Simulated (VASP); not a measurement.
Wanted: the native input for a VASP 6.6.1 run.

```yaml
Task: single point
Functional: PBE
Potentials_or_basis: VASP PAW PBE potentials, release 64 (N)
Cutoff: 520 eV
k_mesh: 1 × 1 × 1
Occupations: fermi-dirac, width 0.05 eV
Spin: no spin polarisation
Dipole_correction: no
Further_INCAR_settings: ALGO = Normal; EDIFF = 1e-06; NBANDS = 42
```

The structure of N lies in POSCAR:

```
N
1.0
    7.6766930000      0.0000000000      0.0000000000
    0.0000000000      7.6766930000      0.0000000000
    0.0000000000      0.0000000000      7.6766930000
N
12
Direct
    0.8366623493      0.7276310255      0.6396113535
    0.8307483444      0.6643615942      0.7679739179
    0.2559565688      0.5021042264      0.6149392714
    0.3290609641      0.5343576980      0.7348607011
    0.4829814088      0.8989417709      0.1859003610
    0.4923474210      0.9718637960      0.0603515081
    0.7498020306      0.2392436431      0.6316652236
    0.7939356179      0.1600558991      0.5204584839
    0.0345591520      0.9399750648      0.2662214055
   -0.0709550323      0.9201618457      0.1669729400
    0.8772787970      0.4197771098      1.1801826646
    0.7502058504      0.3968635974      1.1113248895
```

One way to write it, as run:

INCAR

```
PREC     = Accurate       # precision mode
ENCUT    = 520            # plane-wave cutoff, eV
EDIFF    = 1E-6           # SCF threshold, eV
ISMEAR   = -1             # smearing method
SIGMA    = 0.05           # smearing width, eV
LREAL    = F              # projectors in reciprocal space
LASPH    = T              # aspherical terms in the spheres
NELM     = 80             # most SCF steps
ALGO     = Normal         # electronic algorithm
ISIF     = 2              # what is computed and relaxed
LWAVE    = F              # write WAVECAR
LCHARG   = T              # write CHGCAR
GGA      = PE             # functional
LELF     = T              # ELF
LVHAR    = T            
NBANDS   = 42             # bands
```

KPOINTS

```
regular mesh
0
Gamma
  1 1 1
```

Potentials or basis: VASP PAW PBE potentials, release 64 (N).

Command:

```sh
$ cat potpaw_PBE.64/N/POTCAR > POTCAR
$ mpirun -np 1 vasp_gam > vasp.out
```

Results of the run:

| Property | Result |
| --- | --- |
| Pressure | 0.2 GPa |
| Largest force | 2.158 eV/Å |

Caveat: the k points lie up to 0.82 Å⁻¹ apart; the standard files for N, O and F lose accuracy on very short bonds.

Run time: 69 s on 1 thread of Intel Xeon 8259CL (shared host), peak memory 0.45 GiB.
